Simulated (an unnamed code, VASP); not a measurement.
One calculation of KCl, two programs

File INCAR:

```
  ALGO = Normal
  EDIFF = 1E-7
  EDIFFG = -0.01
  ENCUT = 500
  GGA = PE
  GGA_COMPAT = F
  IBRION = 2
  ISIF = 3
  ISMEAR = 0
  LASPH = T
  LCHARG = F
  LREAL = F
  LWAVE = F
  NELM = 120
  NELMIN = 4
  NSW = 80
  PREC = Accurate
  SIGMA = 0.02
```

The input KPOINTS:

```
k-points
0
Gamma
  6 6 6
```

POSCAR

```
KCl
1.0
    0.0000000000      3.2944866229      3.2944866229
    3.2944866229      0.0000000000      3.2944866229
    3.2944866229      3.2944866229      0.0000000000
K Cl
1 1
Direct
    0.0000000000      0.0000000000      0.0000000000
    0.5000000000      0.5000000000      0.5000000000
```

Input for the unnamed code:

```yaml
crystal:
  lattice:
    - [0.0, 3.2944866229, 3.2944866229]
    - [3.2944866229, 0.0, 3.2944866229]
    - [3.2944866229, 3.2944866229, 0.0]
  atoms:
    - { symbol: K, position: [0.0, 0.0, 0.0] }
    - { symbol: Cl, position: [0.5, 0.5, 0.5] }
basis:
  ecutwfc: 420
kpoints:
  mp_grid: { grid: [6, 6, 6] }
hamiltonian:
  xc: pbe
scf:
  occupations: { method: gaussian, width: 0.02 }
output:
  forces: true
  stress: true
  eigenvalues: true
relax:
  adjacent_minimum: "off"
  f_tol: 0.01
  max_steps: 60
  cell: { stress_tol: 0.1 }
```

Alike in both runs: task relaxation of cell and atoms; functional PBE; k mesh 6 × 6 × 6; occupations gaussian, width 0.02 eV; no spin polarisation.

|  | VASP | unnamed code |
| --- | --- | --- |
| version | VASP 6.6.1 | unnamed code |
| potentials or method | VASP PAW PBE potentials, release 64 (K_sv, Cl), cutoff 500 eV | scalar-relativistic, plane waves, PAW |
| valence electrons in the cell | 16 | 16 |

The unnamed code gave:

| Item | Value |
| --- | --- |
| gap on the k mesh at the Fermi level, each at its own relaxed structure (eV) | 5.04 |
| relaxed volume (Å³/atom) | 32.53 |
| relaxed cell length with the largest relative difference (Å) | 4.515 |

**Question.** Which values does VASP return?

**Answer.** gap on the k mesh at the Fermi level, each at its own relaxed structure (eV): 5.04; relaxed volume (Å³/atom): 32.51; relaxed cell length with the largest relative difference (Å): 4.514.

Run times:

|  | unnamed code | VASP |
| --- | --- | --- |
| wall time | 5.5 s | not given |
| run on | 1 thread | 1 core |
| processor | AMD EPYC 7R43 (Zen 3) | Intel Xeon Platinum 8488C (Sapphire Rapids) |
| launch command | `dft run input.yaml --threads 1 --pin off --max-ram 2560MiB --backend cpu --events-out ev --progress --plain --runs-dir out` | `mpirun -np 1 vasp_std > vasp.out` |

Each time is that of a single run on a host shared with other jobs, which can slow it. The unnamed code's time covers its whole relaxation, of 5 steps. The unnamed code was a development build. These times show the scale of the cost.
